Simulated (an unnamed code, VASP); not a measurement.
## Two plane-wave programs on Ru

```
Ru
1.0
     4.23773    0.00000    0.00000
    -2.11886    3.66998    0.00000
     0.00000    0.00000    2.66665
Ru
3
Direct
  0.00000 0.00000 0.00000
  0.33333 0.66667 0.50000
  0.66667 0.33333 0.50000
```

Alike in both runs: functional r2SCAN; k mesh 12 × 12 × 16; occupations gaussian, width 0.1 eV; no spin polarisation.

The unnamed code relaxed the structure, and its values are those at the end. VASP's run is a single point on that final structure, the one shown.

|  | VASP | unnamed code |
| --- | --- | --- |
| version | VASP 6.6.1 | unnamed code |
| potentials or method | VASP PAW PBE potentials, release 64 (Ru_sv) | scalar-relativistic, plane waves, PAW |
| plane-wave cutoff (eV) | 620 | 500 |
| valence electrons in the cell | 48 | 48 |

```csv
,VASP,unnamed code,unnamed code less VASP
gap on the k mesh at the Fermi level (eV),none,none,-
pressure (GPa),0.1,0.0,-0.12
```

VASP's potentials were made for PBE, not for r2SCAN. A gap of «none» marks a metal or a gap that the smearing closes.

Time and hardware:

- unnamed code: 57 s of wall time on 1 thread of an Intel Xeon 6975P-C (Granite Rapids), started by `dft run input.yaml --threads 1 --pin off --max-ram 2560MiB --backend cpu --events-out ev --progress --plain --runs-dir out`.

Each time is that of a single run on a shared host, so it is rough. The unnamed code's time covers its whole relaxation, of 5 steps. The unnamed code was a development build.
